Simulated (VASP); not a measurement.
# Ta2H (P1) in VASP: single point with r2SCAN

Aim: the single point of Ta2H with r2SCAN.

All numbers are computed with VASP 6.6.1; they aren't measurements. Logs are shortened: lines on timing, memory, paths and dates and some standing lists are left out, and cuts for length are marked.

## 1. The cell of the first run

The typed cell holds 3 atoms: a = 2.930 Å, b = 2.930 Å, c = 4.759 Å, α = 90.00°, β = 90.00°, γ = 108.08°.

## 2. Single point, r2SCAN

File POSCAR:

```
Ta2H
1.0
    1.7204951073     -2.3714690318      0.0000000000
    1.7204951073      2.3714690318      0.0000000000
    0.0000000000      0.0000000000      4.7585693900
Ta H
2 1
Direct
    0.0144258296      0.5356387778      0.2660546373
    0.5000000000      0.0000000000      0.7354302300
    0.0000000000      0.0000000000      0.0000000000
```

File INCAR.step1:

```
SYSTEM = Ta2H
PREC = Accurate
ENCUT = 520
ISMEAR = 0
SIGMA = 0.05
LREAL = .FALSE.
LASPH = .TRUE.
NELM = 100
NBANDS = 18
GGA = PE
ALGO = Normal
EDIFF = 1E-4
LWAVE = .TRUE.
LCHARG = .FALSE.
```

File INCAR.step2:

```
SYSTEM = Ta2H
PREC = Accurate
ENCUT = 520
EDIFF = 1E-6
ISMEAR = 0
SIGMA = 0.05
LREAL = .FALSE.
LASPH = .TRUE.
NELM = 100
ALGO = Normal
ISIF = 2
LWAVE = .FALSE.
LCHARG = .FALSE.
METAGGA = R2SCAN
LMIXTAU = .TRUE.
NBANDS = 18
ISTART = 1
```

File KPOINTS:

```
Automatic mesh
0
G
  12 12 8
  0 0 0
```

Potentials or basis: VASP PAW PBE potentials, release 64 (Ta_pv, H).

Started as:

```
$ cat potpaw_PBE.64/Ta_pv/POTCAR potpaw_PBE.64/H/POTCAR > POTCAR
$ cp INCAR.step1 INCAR
$ mpirun -np 1 vasp_std > vasp.out
$ cp INCAR.step2 INCAR
$ mpirun -np 1 vasp_std > vasp.out
```

OUTCAR:

```text
SYSTEM = Ta2H
   PREC = Accurate
   ENCUT = 520
   EDIFF = 1E-6
   ISMEAR = 0
   LREAL = .FALSE.
   LASPH = .TRUE.
   NELM = 100
   ISIF = 2
   METAGGA = R2SCAN
   ISTART = 1

 ion  position               nearest neighbor table
   1  0.014  0.536  0.266-   3 1.87   3 2.01   2 2.77   2 2.87   2 3.01   2 3.11   2 3.22   2 3.30
                             2 3.43   2 3.50
   2  0.500  0.000  0.735-   3 1.93   3 1.93   1 2.77   1 2.87   1 3.01   1 3.11   1 3.22   1 3.30
                             1 3.43   1 3.50
   3  0.000  0.000  0.000-   1 1.87   2 1.93   2 1.93   1 2.01

  LATTYP: Found a base centered orthorhombic cell.
 ALAT       =     3.4409902146
 B/A-ratio  =     1.3783642986
 C/A-ratio  =     1.3829069812

  Lattice vectors:

 A1 = (   1.7204951073,  -2.3714690318,   0.0000000000)
 A2 = (   1.7204951073,   2.3714690318,   0.0000000000)
 A3 = (   0.0000000000,   0.0000000000,   4.7585693900)

Analysis of symmetry for initial positions (statically):
=====================================================================
 Subroutine PRICEL returns:
 Original cell was already a primitive cell.

 Routine SETGRP: Setting up the symmetry group for a
 base centered orthorhombic supercell.

 Subroutine GETGRP returns: Found  1 space group operations
 (whereof  1 operations were pure point group operations)
 out of a pool of  8 trial point group operations.

The static configuration has the point symmetry C_1 .

Analysis of symmetry for dynamics (positions and initial velocities):
=====================================================================
 Subroutine PRICEL returns:
 Original cell was already a primitive cell.

 Routine SETGRP: Setting up the symmetry group for a
 base centered orthorhombic supercell.

 Subroutine GETGRP returns: Found  1 space group operations
 (whereof  1 operations were pure point group operations)
 out of a pool of  8 trial point group operations.

The dynamic configuration has the point symmetry C_1 .

 Subroutine INISYM returns: Found  1 space group operations
 (whereof  1 operations are pure point group operations),
 and found     1 'primitive' translations

----------------------------------------------------------------------------------------

                                     Primitive cell

  volume of cell :      38.8309

  direct lattice vectors                    reciprocal lattice vectors
     1.720495107 -2.371469032  0.000000000     0.290614020 -0.210839776  0.000000000
     1.720495107  2.371469032  0.000000000     0.290614020  0.210839776  0.000000000
     0.000000000  0.000000000  4.758569390     0.000000000  0.000000000  0.210147193

  length of vectors
     2.929841085  2.929841085  4.758569390     0.359040276  0.359040276  0.210147193

  position of ions in fractional coordinates (direct lattice)
     0.014425830  0.535638778  0.266054637
     0.500000000  0.000000000  0.735430230
     0.000000000  0.000000000  0.000000000

  ion indices of the primitive-cell ions
   primitive index   ion index
                 1           1
                 2           2
                 3           3

----------------------------------------------------------------------------------------

 KPOINTS: Automatic mesh

Automatic generation of k-mesh.
 Grid dimensions read from file:
 generate k-points for:   12   12    8

 Generating k-lattice:

  Cartesian coordinates                     Fractional coordinates (reciprocal lattice)
     0.024217835 -0.017569981  0.000000000     0.083333333  0.000000000  0.000000000
     0.024217835  0.017569981  0.000000000     0.000000000  0.083333333  0.000000000
     0.000000000  0.000000000  0.026268399     0.000000000  0.000000000  0.125000000

  Length of vectors
     0.029920023  0.029920023  0.026268399

  Shift w.r.t. Gamma in fractional coordinates (k-lattice)
     0.000000000  0.000000000  0.000000000

 Subroutine IBZKPT returns following result:
 ===========================================

 Found    580 irreducible k-points:

 Following reciprocal coordinates:
            Coordinates               Weight
  0.000000  0.000000  0.000000      1.000000
  0.083333  0.000000  0.000000      2.000000
  0.000000  0.083333  0.000000      2.000000
  0.166667  0.000000  0.000000      2.000000
  0.000000  0.166667  0.000000      2.000000
  0.250000  0.000000  0.000000      2.000000
[... 16 lines left out ...]
  0.500000  0.083333  0.000000      2.000000
  0.083333  0.500000  0.000000      2.000000
 [... further k-points ...]
   k-points           NKPTS =    580   k-points in BZ     NKDIM =    580   number of bands    NBANDS=     18
   number of dos      NEDOS =    301   number of ions     NIONS =      3
   total plane-waves  NPLWV =  20736
   dimension x,y,z NGX =    24 NGY =   24 NGZ =   36
   dimension x,y,z NGXF=    48 NGYF=   48 NGZF=   72
   ions per type =               2   1
   NGX,Y,Z   is equivalent  to a cutoff of  13.62, 13.62, 12.58 a.u.
   NGXF,Y,Z  is equivalent  to a cutoff of  27.24, 27.24, 25.15 a.u.
 SYSTEM =  Ta2H
   PREC   = accura    normal or accurate (medium, high low for compatibility)
   ISTART =      1    job   : 0-new  1-cont  2-samecut
   ICHARG =      0    charge: 1-file 2-atom 10-const
   ISPIN  =      1    spin polarized calculation?
   LNONCOLLINEAR =      F non collinear calculations
   LSORBIT =      F    spin-orbit coupling
   LASPH  =      T    aspherical Exc in radial PAW
   ENCUT  =  520.0 eV  38.22 Ry    6.18 a.u.   5.45  5.45  8.85*2*pi/ulx,y,z
   NELM   =    100;   NELMIN=  2; NELMDL=  0     # of ELM steps
   EDIFF  = 0.1E-05   stopping-criterion for ELM
   LREAL  =      F    real-space projection
   EDIFFG = 0.1E-04   stopping-criterion for IOM
   NSW    =      0    number of steps for IOM
   IBRION =     -1    ionic relax: 0-MD 1-quasi-New 2-CG
   NFREE  =      0    steps in history (QN), initial steepest desc. (CG)
   ISIF   =      2    stress and relaxation
   ISYM   =      2    0-nonsym 1-usesym 2-fastsym
   POTIM  = 0.5000    time-step for ionic-motion
   TEBEG  =    0.0;   TEEND  =   0.0 temperature during run
   PSTRESS=    0.0 pullay stress
   NELECT =      23.0000    total number of electrons
   NUPDOWN=      -1.0000    fix difference up-down
   EMIN   =  10.00;   EMAX   =-10.00  energy-range for DOS
   EFERMI =   0.00;   METHOD = LEGACY
   ISMEAR =     0;   SIGMA  =   0.05  broadening in eV -4-tet -1-fermi 0-gaus
   EFERMI_NEDOS =   21; number of points for ismear=-14 and -15
   IALGO  =     38    algorithm
   IMIX   =      4    mixing-type and parameters
     AMIX     =   0.40;   BMIX     =  1.00
     AMIX_MAG =   1.60;   BMIX_MAG =  1.00
  volume/ion in A,a.u.               =      12.94        87.35
  Fermi-wavevector in a.u.,A,eV,Ry     =   1.374860  2.598108 25.718261  1.890239
  Thomas-Fermi vector in A             =   2.500248
   LORBIT       =      0    0 simple, 1 ext, 2 COOP (PROOUT), +10 PAW based schemes
   METAGGA = R2SCAN    functional components
   LHFCALC =     F    Hartree Fock is set to
   AEXX    =    0.0000 exact exchange contribution
   IVDW    =     0    specifies the selected vdW correction
   LEPSILON=     F    determine dielectric tensor
   LRPA    =     F    only Hartree local field effects (RPA)
 non-spin polarized calculation
 Gauss-broadening in eV      SIGMA  =   0.05
  energy-cutoff  :      520.00
  volume of cell :       38.83
 maximum number of plane-waves:      1069
 NGX is ok and might be reduce to    24

 number of electron      22.9999998 magnetization

 Free energy of the ion-electron system (eV)
  ---------------------------------------------------
  ext. energy  EPLUGINS =         0.00000000
  ---------------------------------------------------
  free energy    TOTEN  =      -101.11872188 eV

  energy without entropy =     -101.11711978  energy(sigma->0) =     -101.11792083

 E-fermi :   5.3143     XC(G=0): -13.5949

 val. band max:        5.3112603017   @ k =   0.4167   0.1667   0.1250
 cond. band min:       5.3159207430   @ k =   0.0833  -0.0833   0.2500
 fundamental gap:      0.0046604413
 Fermi energy:         5.3142785151

 k-point     1 :       0.0000    0.0000    0.0000
  band No.  band energies     occupation
      1     -30.4052      2.00000
      2     -29.6839      2.00000
      3     -29.3778      2.00000
      4     -29.3511      2.00000
      5     -29.3393      2.00000
      6     -29.3032      2.00000
[... 10 lines left out ...]
     17       9.8467      0.00000
     18      12.3953      0.00000

 k-point     2 :       0.0833    0.0000    0.0000
  band No.  band energies     occupation
      1     -30.3834      2.00000
      2     -29.7065      2.00000
      3     -29.4088      2.00000
      4     -29.3748      2.00000
      5     -29.3614      2.00000
      6     -29.3193      2.00000
[... 10 lines left out ...]
     17      10.0361      0.00000
     18      12.5040      0.00000

 k-point     3 :       0.0000    0.0833    0.0000
  band No.  band energies     occupation
      1     -30.3837      2.00000
      2     -29.7057      2.00000
      3     -29.4087      2.00000
      4     -29.3789      2.00000
      5     -29.3595      2.00000
      6     -29.3176      2.00000
[... 10 lines left out ...]
     17      10.0452      0.00000
     18      12.4918      0.00000

 k-point     4 :       0.1667    0.0000    0.0000
  band No.  band energies     occupation
      1     -30.3212      2.00000
      2     -29.7856      2.00000
      3     -29.5357      2.00000
      4     -29.4390      2.00000
      5     -29.3890      2.00000
      6     -29.3358      2.00000
[... 375 lines left out ...]
      4     -29.6874      2.00000
      5     -29.5000      2.00000
      6     -29.4301      2.00000
[... 10 lines left out ...]
     17      11.1501      0.00000
     18      13.6765      0.00000

 k-point    23 :       0.5000    0.0833    0.0000
  band No.  band energies     occupation
      1     -30.2226      2.00000
      2     -30.1459      2.00000
      3     -29.8815      2.00000
      4     -29.6737      2.00000
      5     -29.4813      2.00000
      6     -29.4322      2.00000
[... 10 lines left out ...]
     17      12.7867      0.00000
     18      13.0475      0.00000

 k-point    24 :       0.0833    0.5000    0.0000
  band No.  band energies     occupation
      1     -30.2161      2.00000
      2     -30.1496      2.00000
      3     -29.8982      2.00000
      4     -29.6559      2.00000
      5     -29.4909      2.00000
      6     -29.4251      2.00000
[... 10 lines left out ...]
     17      12.7919      0.00000
     18      13.0427      0.00000

 [... further k-points ...]

------------------------ aborting loop because EDIFF is reached ----------------------------------------

  FORCE on cell =-STRESS in cart. coord.  units (eV):
  Direction    XX          YY          ZZ          XY          YZ          ZX
  --------------------------------------------------------------------------------------
  -------------------------------------------------------------------------------------
  Total       -0.1345533     -0.0127406      0.2893013      0.0057569     -0.4644991     -0.0127057
  in kB       -5.5517192     -0.5256806     11.9366832      0.2375331    -19.1654126     -0.5242434
  external PRESSURE =       1.9530944 kB  Pullay stress =       0.0000000 kB

 VOLUME and BASIS-vectors are now :
 -----------------------------------------------------------------------------
  energy-cutoff  :      520.00
  volume of cell :       38.83
      direct lattice vectors                 reciprocal lattice vectors
     1.720495107 -2.371469032  0.000000000     0.290614020 -0.210839776  0.000000000
     1.720495107  2.371469032  0.000000000     0.290614020  0.210839776  0.000000000
     0.000000000  0.000000000  4.758569390     0.000000000  0.000000000  0.210147193

 POSITION                                       TOTAL-FORCE (eV/Angst)
 -----------------------------------------------------------------------------------
      0.94638      1.23604      1.26604        -0.892320     -0.544154     -0.069816
      0.86025     -1.18573      3.49960         0.607222      0.267926      0.132497
      0.00000      0.00000      0.00000         0.285099      0.276228     -0.062681
 -----------------------------------------------------------------------------------
    total drift:                                0.000114     -0.000077     -0.000072

  FREE ENERGIE OF THE ION-ELECTRON SYSTEM (eV)
  ---------------------------------------------------
  free  energy   TOTEN  =      -101.1187218758 eV

  energy  without entropy=     -101.1171197829  energy(sigma->0) =     -101.11792083
```

It took 9.5 min on 1 thread of Intel Xeon 6975P-C, shared host; peak memory 0.46 GiB.

Results:

- Free energy: -101.1187 eV
- Pressure: 0.2 GPa
- Largest force: 1.047 eV/Å
- Band gap on the k mesh: zero (an odd number of electrons rules out a gap without spin polarisation)

Forces on the atoms (eV/Å):
```
Ta  -0.892 -0.544 -0.070
Ta   0.607  0.268  0.132
H    0.285  0.276 -0.063
```

Stress tensor (GPa, compression positive):
```
-0.56  0.02 -0.05
 0.02 -0.05 -1.92
-0.05 -1.92  1.19
```

Levels at points of the mesh, in eV from the Fermi level:
```
           k point  band 10  band 11  band 12  band 13  band 14  band 15
(0.00, 0.00, 0.00)    -0.79     0.25     0.33     0.93     3.32     3.88
(0.50, 0.00, 0.00)    -1.84    -1.01    -0.75     2.81     3.41     4.09
(0.00, 0.50, 0.00)    -1.80    -1.01    -0.74     2.90     3.25     4.15
(0.50, 0.50, 0.00)    -2.44    -0.30     3.63     4.16     6.03     6.09
(0.00, 0.00, 0.50)    -1.26    -0.82     0.42     2.43     3.13     3.32
(0.50, 0.00, 0.50)    -1.65    -0.70     0.71     3.25     3.36     4.42
(0.00, 0.50, 0.50)    -1.67    -0.71     0.72     3.27     3.36     4.46
(0.50, 0.50, 0.50)    -2.14     0.13     0.16     1.06     1.86     6.28
```

Caveat: the PAW data sets were made with another functional, which shifts forces and pressure a little; spin-orbit coupling is left out, which moves the levels of the heavy elements.
